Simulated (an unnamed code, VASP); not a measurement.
## TiO2 in VASP and in the unnamed code

File INCAR:

```
PREC = Accurate ; ENCUT = 520
EDIFF = 1E-6 ; ISMEAR = 0
SIGMA = 0.05 ; LREAL = Auto
LASPH = T ; NELM = 80
ALGO = Fast ; ISIF = 2
LWAVE = F ; LCHARG = F
LDIPOL = T ; IDIPOL = 3
DIPOL = 0.5 0.5 0.499 ; GGA = PS
NBANDS = 141
```

File KPOINTS:

```
regular mesh
0
Gamma
  6 5 1
```

POSCAR

```
TiO2
1.0
    4.5912476253      0.0000000000      0.0000000000
    0.0000000000      5.4513521720      0.0000000000
    0.0000000000      0.0000000000     26.6228514609
Ti O
10 20
Direct
    0.0000000000      0.7093375562      0.2817128740
    0.5000000000      0.2093375562      0.2817128740
    0.0000000000      0.4186751125      0.3746888205
    0.5000000000      0.9186751125      0.3746888205
    0.0000000000      0.1280126687      0.4676647669
    0.5000000000      0.6280126687      0.4676647669
    0.0000000000      0.8373502250      0.5606407134
    0.5000000000      0.3373502250      0.5606407134
    0.0000000000      0.5466877812      0.6536166598
    0.5000000000      0.0466877812      0.6536166598
    0.6955612567      0.9252873904      0.3100183543
    0.8044387433      0.4252873904      0.3100183543
    0.1955612567      0.7027252783      0.3463833402
    0.3044387433      0.2027252783      0.3463833402
    0.6955612567      0.6346249467      0.4029943008
    0.8044387433      0.1346249467      0.4029943008
    0.1955612567      0.4120628345      0.4393592866
    0.3044387433      0.9120628345      0.4393592866
    0.6955612567      0.3439625029      0.4959702472
    0.8044387433      0.8439625029      0.4959702472
    0.1955612567      0.1214003908      0.5323352331
    0.3044387433      0.6214003908      0.5323352331
    0.6955612567      0.0533000592      0.5889461937
    0.8044387433      0.5533000592      0.5889461937
    0.1955612567      0.8307379470      0.6253111795
    0.3044387433      0.3307379470      0.6253111795
    0.6955612567      0.7626376154      0.6819221401
    0.8044387433      0.2626376154      0.6819221401
    0.1955612567      0.5400755033      0.7182871260
    0.3044387433      0.0400755033      0.7182871260
```

Input for the unnamed code:

```yaml
crystal:
  lattice:
    - [4.5912476253, 0.0, 0.0]
    - [0.0, 5.451352172, 0.0]
    - [0.0, 0.0, 26.6228514609]
  atoms:
    - { symbol: Ti, position: [0.0, 0.7093375562, 0.281712874] }
    - { symbol: Ti, position: [0.5, 0.2093375562, 0.281712874] }
    - { symbol: O, position: [0.6955612567, 0.9252873904, 0.3100183543] }
    - { symbol: O, position: [0.8044387433, 0.4252873904, 0.3100183543] }
    - { symbol: O, position: [0.1955612567, 0.7027252783, 0.3463833402] }
    - { symbol: O, position: [0.3044387433, 0.2027252783, 0.3463833402] }
    - { symbol: Ti, position: [0.0, 0.4186751125, 0.3746888205] }
    - { symbol: Ti, position: [0.5, 0.9186751125, 0.3746888205] }
    - { symbol: O, position: [0.6955612567, 0.6346249467, 0.4029943008] }
    - { symbol: O, position: [0.8044387433, 0.1346249467, 0.4029943008] }
    - { symbol: O, position: [0.1955612567, 0.4120628345, 0.4393592866] }
    - { symbol: O, position: [0.3044387433, 0.9120628345, 0.4393592866] }
    - { symbol: Ti, position: [0.0, 0.1280126687, 0.4676647669] }
    - { symbol: Ti, position: [0.5, 0.6280126687, 0.4676647669] }
    - { symbol: O, position: [0.6955612567, 0.3439625029, 0.4959702472] }
    - { symbol: O, position: [0.8044387433, 0.8439625029, 0.4959702472] }
    - { symbol: O, position: [0.1955612567, 0.1214003908, 0.5323352331] }
    - { symbol: O, position: [0.3044387433, 0.6214003908, 0.5323352331] }
    - { symbol: Ti, position: [0.0, 0.837350225, 0.5606407134] }
    - { symbol: Ti, position: [0.5, 0.337350225, 0.5606407134] }
    - { symbol: O, position: [0.6955612567, 0.0533000592, 0.5889461937] }
    - { symbol: O, position: [0.8044387433, 0.5533000592, 0.5889461937] }
    - { symbol: O, position: [0.1955612567, 0.830737947, 0.6253111795] }
    - { symbol: O, position: [0.3044387433, 0.330737947, 0.6253111795] }
    - { symbol: Ti, position: [0.0, 0.5466877812, 0.6536166598] }
    - { symbol: Ti, position: [0.5, 0.0466877812, 0.6536166598] }
    - { symbol: O, position: [0.6955612567, 0.7626376154, 0.6819221401] }
    - { symbol: O, position: [0.8044387433, 0.2626376154, 0.6819221401] }
    - { symbol: O, position: [0.1955612567, 0.5400755033, 0.718287126] }
    - { symbol: O, position: [0.3044387433, 0.0400755033, 0.718287126] }
basis:
  ecutwfc: 420
kpoints:
  mp_grid: { grid: [6, 5, 1] }
hamiltonian:
  xc: pbesol
scf:
  occupations: { method: gaussian, width: 0.05 }
output:
  forces: true
  stress: true
  eigenvalues: true
  write_density: true
  write_potential: true
  elf: true
  volumetric_format: npy
efield:
  axis: 3
  dipole_correction: true
  ramp_width: 0.04
```

Alike in both runs: task single point; functional PBEsol; k mesh 6 × 5 × 1; occupations gaussian, width 0.05 eV; no spin polarisation.

```csv
,VASP,unnamed code
version,VASP 6.6.1,unnamed code
potentials or method,"VASP PAW PBE potentials, release 64 (Ti_sv, O)","scalar-relativistic, plane waves, PAW"
plane-wave cutoff (eV),520,420
valence electrons in the cell,240,240
```

VASP gave:

* gap on the k mesh at the Fermi level (eV): none
* rms of the force components (eV/Å): 1.074

Q: Estimate the unnamed code's values.

A: gap on the k mesh at the Fermi level (eV): none; rms of the force components (eV/Å): 1.078.

VASP's potentials were made for PBE, not for PBEsol. A gap of «none» marks a metal or a gap that the smearing closes. The unnamed code's warnings: xc potential rough in thin density.

Run times:

- unnamed code: 34 s of wall time on 4 threads of an Intel Xeon 6975P-C (Granite Rapids), started by `dft run input.yaml --threads 4 --pin off --max-ram 10240MiB --backend cpu --events-out ev --progress --plain --runs-dir out`.

Each time is that of a single run on a shared host, so it is rough. A time includes anything else that the run computed. The unnamed code was a development build.
